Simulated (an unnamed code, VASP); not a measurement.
# Zr in VASP and in the unnamed code

```xyz
1
Lattice="-1.8109 1.8109 1.8109 1.8109 -1.8109 1.8109 1.8109 1.8109 -1.8109" Properties=species:S:1:pos:R:3 pbc="T T T"
Zr    0.0000    0.0000    0.0000
```

Alike in both runs: task single point; functional LDA; k mesh 21 × 21 × 21; occupations fermi-dirac, width 0.1 eV; no spin polarisation.

```csv
,VASP,unnamed code
version,VASP 6.6.1,unnamed code
potentials or method,"VASP PAW LDA potentials, release 64 (Zr_sv), cutoff 520 eV","plane waves (420 eV) with PAW, scalar-relativistic"
valence electrons in the cell,12,12
```

|  | VASP | unnamed code | unnamed code less VASP |
| --- | --- | --- | --- |
| pressure (GPa) | -9.3 | -9.4 | -0.07 |

LDA's correlation is that of Perdew and Zunger in VASP and of Perdew and Wang (1992) in the unnamed code.
